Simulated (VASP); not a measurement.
# Nb2N in VASP: further runs

The runs below take Nb2N through single point, with PBE+D3(BJ).

Program: VASP 6.6.1. These are calculated values, not measurements. Logs are shortened: lines on timing, memory, paths and dates and some standing lists are left out, and cuts for length are marked.

## Step 1: The cell of the first run

The cell holds a slab with vacuum, 3 atoms: a = 2.990 Å, b = 2.990 Å, c = 30.000 Å, α = 90.00°, β = 90.00°, γ = 120.00°.

## Step 2: Single point, PBE+D3(BJ)

INCAR reads:

```
SYSTEM = Nb2N
PREC = Accurate
ENCUT = 520
EDIFF = 1E-6
ISMEAR = 0
SIGMA = 0.1
LREAL = .FALSE.
LASPH = .TRUE.
NELM = 120
ALGO = Normal
ISIF = 2
LWAVE = .FALSE.
LCHARG = .TRUE.
LDIPOL = .TRUE.
IDIPOL = 3
DIPOL = 0.5 0.5 0.500
GGA = PE
IVDW = 12
LELF = .TRUE.
LVHAR = .TRUE.
LVACPOTAV = .TRUE.
NBANDS = 22
GGA_COMPAT = .FALSE.
NELMDL = -8
```

KPOINTS reads:

```
regular mesh
0
G
  15 15 1
  0 0 0
```

POSCAR reads:

```
Nb2N
1.0
    2.9900000000      0.0000000000      0.0000000000
   -1.4950000000      2.5894159573      0.0000000000
    0.0000000000      0.0000000000     30.0000000000
Nb N
2 1
Direct
    0.3333333333      0.6666666667      0.5377333333
    0.6666666667      0.3333333333      0.4622666667
    0.0000000000      0.0000000000      0.5000000000
```

Potentials or basis: VASP PAW PBE potentials, release 64 (Nb_sv, N).

The run is started by

```
> cat potpaw_PBE.64/Nb_sv/POTCAR potpaw_PBE.64/N/POTCAR > POTCAR
> mpirun -np 1 vasp_std > vasp.out
```

OUTCAR:

```text
SYSTEM = Nb2N
   PREC = Accurate
   ENCUT = 520
   EDIFF = 1E-6
   ISMEAR = 0
   LREAL = .FALSE.
   LASPH = .TRUE.
   NELM = 120
   ISIF = 2
   GGA = PE
   IVDW = 12
   NELMDL = -8
 IVDW          = 12

 ion  position               nearest neighbor table
   1  0.333  0.667  0.538-   3 2.06   3 2.06   3 2.06   2 2.85   2 2.85   2 2.85
   2  0.667  0.333  0.462-   3 2.06   3 2.06   3 2.06   1 2.85   1 2.85   1 2.85
   3  0.000  0.000  0.500-   1 2.06   2 2.06   1 2.06   2 2.06   2 2.06   1 2.06

  LATTYP: Found a hexagonal cell.
 ALAT       =     2.9900000000
 C/A-ratio  =    10.0334448161

  Lattice vectors:

 A1 = (   2.9900000000,   0.0000000000,   0.0000000000)
 A2 = (  -1.4950000000,   2.5894159573,   0.0000000000)
 A3 = (   0.0000000000,   0.0000000000,  30.0000000000)

Analysis of symmetry for initial positions (statically):
=====================================================================
 Subroutine PRICEL returns:
 Original cell was already a primitive cell.

 Routine SETGRP: Setting up the symmetry group for a
 hexagonal supercell.

 Subroutine GETGRP returns: Found 12 space group operations
 (whereof 12 operations were pure point group operations)
 out of a pool of 24 trial point group operations.

The static configuration has the point symmetry D_3d.

Analysis of symmetry for dynamics (positions and initial velocities):
=====================================================================
 Subroutine PRICEL returns:
 Original cell was already a primitive cell.

 Routine SETGRP: Setting up the symmetry group for a
 hexagonal supercell.

 Subroutine GETGRP returns: Found 12 space group operations
 (whereof 12 operations were pure point group operations)
 out of a pool of 24 trial point group operations.

The dynamic configuration has the point symmetry D_3d.

 Subroutine INISYM returns: Found 12 space group operations
 (whereof 12 operations are pure point group operations),
 and found     1 'primitive' translations

----------------------------------------------------------------------------------------

                                     Primitive cell

  volume of cell :     232.2706

  direct lattice vectors                    reciprocal lattice vectors
     2.990000000  0.000000000  0.000000000     0.334448161  0.193093736  0.000000000
    -1.495000000  2.589415957  0.000000000     0.000000000  0.386187471  0.000000000
     0.000000000  0.000000000 30.000000000     0.000000000  0.000000000  0.033333333

  length of vectors
     2.990000000  2.990000000 30.000000000     0.386187471  0.386187471  0.033333333

  position of ions in fractional coordinates (direct lattice)
     0.333333333  0.666666667  0.537733333
     0.666666667  0.333333333  0.462266667
     0.000000000  0.000000000  0.500000000

  ion indices of the primitive-cell ions
   primitive index   ion index
                 1           1
                 2           2
                 3           3

----------------------------------------------------------------------------------------

 KPOINTS: regular mesh

Automatic generation of k-mesh.
 Grid dimensions read from file:
 generate k-points for:   15   15    1

 Generating k-lattice:

  Cartesian coordinates                     Fractional coordinates (reciprocal lattice)
     0.022296544  0.012872916  0.000000000     0.066666667 -0.000000000  0.000000000
     0.000000000  0.025745831  0.000000000     0.000000000  0.066666667  0.000000000
     0.000000000  0.000000000  0.033333333     0.000000000  0.000000000  1.000000000

  Length of vectors
     0.025745831  0.025745831  0.033333333

  Shift w.r.t. Gamma in fractional coordinates (k-lattice)
     0.000000000  0.000000000  0.000000000

 Subroutine IBZKPT returns following result:
 ===========================================

 Found     27 irreducible k-points:

 Following reciprocal coordinates:
            Coordinates               Weight
  0.000000  0.000000  0.000000      1.000000
  0.066667  0.000000  0.000000      6.000000
  0.133333  0.000000  0.000000      6.000000
  0.200000  0.000000  0.000000      6.000000
  0.266667  0.000000  0.000000      6.000000
  0.333333  0.000000  0.000000      6.000000
[... 16 lines left out ...]
  0.333333  0.200000  0.000000     12.000000
  0.400000  0.200000  0.000000      6.000000
 [... further k-points ...]
   k-points           NKPTS =     27   k-points in BZ     NKDIM =     27   number of bands    NBANDS=     22
   number of dos      NEDOS =    301   number of ions     NIONS =      3
   total plane-waves  NPLWV = 129024
   dimension x,y,z NGX =    24 NGY =   24 NGZ =  224
   dimension x,y,z NGXF=    48 NGYF=   48 NGZF=  448
   ions per type =               2   1
   NGX,Y,Z   is equivalent  to a cutoff of  13.34, 13.34, 12.41 a.u.
   NGXF,Y,Z  is equivalent  to a cutoff of  26.69, 26.69, 24.83 a.u.
 SYSTEM =  Nb2N
   PREC   = accura    normal or accurate (medium, high low for compatibility)
   ISTART =      0    job   : 0-new  1-cont  2-samecut
   ICHARG =      2    charge: 1-file 2-atom 10-const
   ISPIN  =      1    spin polarized calculation?
   LNONCOLLINEAR =      F non collinear calculations
   LSORBIT =      F    spin-orbit coupling
   LASPH  =      T    aspherical Exc in radial PAW
   ENCUT  =  520.0 eV  38.22 Ry    6.18 a.u.   5.56  5.56 55.78*2*pi/ulx,y,z
   NELM   =    120;   NELMIN=  2; NELMDL= -8     # of ELM steps
   EDIFF  = 0.1E-05   stopping-criterion for ELM
   LREAL  =      F    real-space projection
   EDIFFG = 0.1E-04   stopping-criterion for IOM
   NSW    =      0    number of steps for IOM
   IBRION =     -1    ionic relax: 0-MD 1-quasi-New 2-CG
   NFREE  =      0    steps in history (QN), initial steepest desc. (CG)
   ISIF   =      2    stress and relaxation
   ISYM   =      2    0-nonsym 1-usesym 2-fastsym
   POTIM  = 0.5000    time-step for ionic-motion
   TEBEG  =    0.0;   TEEND  =   0.0 temperature during run
   PSTRESS=    0.0 pullay stress
   NELECT =      31.0000    total number of electrons
   NUPDOWN=      -1.0000    fix difference up-down
   EMIN   =  10.00;   EMAX   =-10.00  energy-range for DOS
   EFERMI =   0.00;   METHOD = LEGACY
   ISMEAR =     0;   SIGMA  =   0.10  broadening in eV -4-tet -1-fermi 0-gaus
   EFERMI_NEDOS =   21; number of points for ismear=-14 and -15
   IALGO  =     38    algorithm
   IMIX   =      4    mixing-type and parameters
     AMIX     =   0.40;   BMIX     =  1.00
     AMIX_MAG =   1.60;   BMIX_MAG =  1.00
  volume/ion in A,a.u.               =      77.42       522.48
  Fermi-wavevector in a.u.,A,eV,Ry     =   0.836625  1.580991  9.523272  0.699941
  Thomas-Fermi vector in A             =   1.950380
   LORBIT       =      0    0 simple, 1 ext, 2 COOP (PROOUT), +10 PAW based schemes
   GGA     = PE    functional components
   LHFCALC =     F    Hartree Fock is set to
   AEXX    =    0.0000 exact exchange contribution
   IVDW    =    12    specifies the selected vdW correction
   LEPSILON=     F    determine dielectric tensor
   LRPA    =     F    only Hartree local field effects (RPA)
 non-spin polarized calculation
 Gauss-broadening in eV      SIGMA  =   0.10
  energy-cutoff  :      520.00
  volume of cell :      232.27
 maximum number of plane-waves:      6345
 NGX is ok and might be reduce to    24
   NGX = 11   NGY = 11   NGZ =111

 number of electron      30.9999998 magnetization

 dipolmoment           0.000000      0.000000      0.000000 electrons x Angstroem

 Free energy of the ion-electron system (eV)
  ---------------------------------------------------
  ext. energy  EPLUGINS =         0.00000000
  ---------------------------------------------------
  free energy    TOTEN  =       -28.15397053 eV

  energy without entropy =      -28.14168528  energy(sigma->0) =      -28.14782790

 E-fermi :  -1.7212     XC(G=0):  -2.8126

 val. band max:       -1.7438972875   @ k =   0.4667   0.0000   0.0000
 cond. band min:      -1.6676827465   @ k =   0.2667   0.2000   0.0000
 fundamental gap:      0.0762145410
 Fermi energy:        -1.7212264012

 k-point     1 :       0.0000    0.0000    0.0000
  band No.  band energies     occupation
      1     -57.2248      2.00000
      2     -57.0235      2.00000
      3     -34.0815      2.00000
      4     -32.9236      2.00000
      5     -32.7828      2.00000
      6     -32.7828      2.00000
[... 14 lines left out ...]
     21       0.4790      0.00000
     22       0.4790      0.00000

 k-point     2 :       0.0667    0.0000    0.0000
  band No.  band energies     occupation
      1     -57.2168      2.00000
      2     -57.0194      2.00000
      3     -34.0697      2.00000
      4     -32.9473      2.00000
      5     -32.8135      2.00000
      6     -32.8016      2.00000
[... 14 lines left out ...]
     21       0.6590      0.00000
     22       0.7191      0.00000

 k-point     3 :       0.1333    0.0000    0.0000
  band No.  band energies     occupation
      1     -57.1941      2.00000
      2     -57.0081      2.00000
      3     -34.0379      2.00000
      4     -33.0554      2.00000
      5     -32.8620      2.00000
      6     -32.8504      2.00000
[... 14 lines left out ...]
     21       0.9985      0.00000
     22       1.7205      0.00000
[... 476 lines left out ...]
 k-point    23 :       0.3333    0.2000    0.0000
  band No.  band energies     occupation
      1     -57.0043      2.00000
      2     -56.9506      2.00000
      3     -33.9732      2.00000
      4     -33.7358      2.00000
      5     -33.4379      2.00000
      6     -33.1867      2.00000
[... 14 lines left out ...]
     21       3.2715      0.00000
     22       3.8188      0.00000

 k-point    24 :       0.4000    0.2000    0.0000
  band No.  band energies     occupation
      1     -56.9925      2.00000
      2     -56.9524      2.00000
      3     -33.9774      2.00000
      4     -33.7612      2.00000
      5     -33.4393      2.00000
      6     -33.2227      2.00000
[... 14 lines left out ...]
     21       3.4514      0.00000
     22       3.8898      0.00000

 [... further k-points ...]

------------------------ aborting loop because EDIFF is reached ----------------------------------------

 Edisp (eV)   -1.04783

 E8    (eV) :    -0.5027

  FORCE on cell =-STRESS in cart. coord.  units (eV):
  Direction    XX          YY          ZZ          XY          YZ          ZX
  --------------------------------------------------------------------------------------
  -------------------------------------------------------------------------------------
  Total       7.48959     7.48959     3.31872     0.00000     0.00000     0.00000
  in kB      51.66240    51.66240    22.89218     0.00000     0.00000     0.00000
  external pressure =       42.07 kB  Pullay stress =        0.00 kB

 VOLUME and BASIS-vectors are now :
 -----------------------------------------------------------------------------
  energy-cutoff  :      520.00
  volume of cell :      232.27
      direct lattice vectors                 reciprocal lattice vectors
     2.990000000  0.000000000  0.000000000     0.334448161  0.193093736  0.000000000
    -1.495000000  2.589415957  0.000000000     0.000000000  0.386187471  0.000000000
     0.000000000  0.000000000 30.000000000     0.000000000  0.000000000  0.033333333

 POSITION                                       TOTAL-FORCE (eV/Angst)
 -----------------------------------------------------------------------------------
     -0.00000      1.72628     16.13200        -0.000000      0.000000      1.485388
      1.49500      0.86314     13.86800         0.000000      0.000000     -1.485388
      0.00000      0.00000     15.00000         0.000000      0.000000      0.000000
 -----------------------------------------------------------------------------------
    total drift:                               -0.000000      0.000000     -0.000000

  FREE ENERGIE OF THE ION-ELECTRON SYSTEM (eV)
  ---------------------------------------------------
  free  energy   TOTEN  =       -29.2018028279 eV

  energy  without entropy=      -29.1895175805  energy(sigma->0) =      -29.19566020

 vacuum level on the upper side and lower side of the slab         3.004         3.004
```

Run time: 6.6 min. Hardware: 1 thread of Intel Xeon 8259CL, shared host; peak memory 0.42 GiB.

What came out:

| Item | Value |
| --- | --- |
| Free energy | -29.2018 eV |
| Largest force | 1.485 eV/Å |
| Band gap on the k mesh | zero (an odd number of electrons rules out a gap without spin polarisation) |
| Dispersion energy per atom | -0.349 eV |

Forces on the atoms (eV/Å):
```
Nb   0.000  0.000  1.485
Nb   0.000  0.000 -1.485
N    0.000  0.000  0.000
```

Levels at points of the mesh, in eV from the Fermi level:
| k point | band 11 | band 12 | band 13 | band 14 | band 15 | band 16 | band 17 | band 18 | band 19 | band 20 |
| --- | --- | --- | --- | --- | --- | --- | --- | --- | --- | --- |
| (0.00, 0.00, 0.00) | -6.84 | -6.84 | -1.81 | -0.96 | -0.88 | -0.88 | -0.73 | 1.16 | 1.16 | 1.50 |

## Step 3: Single point, PBE+D3(BJ)

INCAR reads:

```
  PREC = Accurate
  ENCUT = 520
  EDIFF = 1E-6
  ISMEAR = 0
  SIGMA = 0.1
  LREAL = F
  LASPH = T
  NELM = 120
  ALGO = Normal
  ISIF = 2
  LWAVE = F
  LCHARG = F
  LDIPOL = T
  IDIPOL = 3
  DIPOL = 0.5 0.5 0.500
  GGA = PE
  IVDW = 12
  NBANDS = 22
  GGA_COMPAT = F
  NELMDL = -8
```

KPOINTS reads:

```
regular mesh
0
Gamma
  15 15 1
```

POSCAR reads:

```
Nb2N
1.0
    2.9900000000      0.0000000000      0.0000000000
   -1.4950000000      2.5894159573      0.0000000000
    0.0000000000      0.0000000000     30.0000000000
Nb N
2 1
Direct
    0.3333333333      0.6666666667      0.5397000000
    0.6666666667      0.3333333333      0.4603000000
    0.0000000000      0.0000000000      0.5000000000
```

Potentials or basis: VASP PAW PBE potentials, release 64 (Nb_sv, N).

The run is started by

```
> cat potpaw_PBE.64/Nb_sv/POTCAR potpaw_PBE.64/N/POTCAR > POTCAR
> mpirun -np 1 vasp_std > vasp.out
```

Run time: 7.4 min. Hardware: 1 thread of Intel Xeon 8259CL, shared host; peak memory 0.42 GiB.

It converged, with:

| Property | Result |
| --- | --- |
| Free energy | -29.3124 eV |
| Largest force | 0.463 eV/Å |
| Band gap on the k mesh | zero (an odd number of electrons rules out a gap without spin polarisation) |
| Dispersion energy per atom | -0.346 eV |

Forces in eV/Å, atoms in the order of the input:
```
Nb   0.000  0.000  0.463
Nb   0.000  0.000 -0.463
N    0.000  0.000  0.000
```

Levels at points of the mesh, in eV from the Fermi level:
| k point | band 12 | band 13 | band 14 | band 15 | band 16 | band 17 | band 18 | band 19 |
| --- | --- | --- | --- | --- | --- | --- | --- | --- |
| (0.00, 0.00, 0.00) | -6.31 | -2.11 | -0.96 | -0.66 | -0.65 | -0.65 | 1.19 | 1.19 |
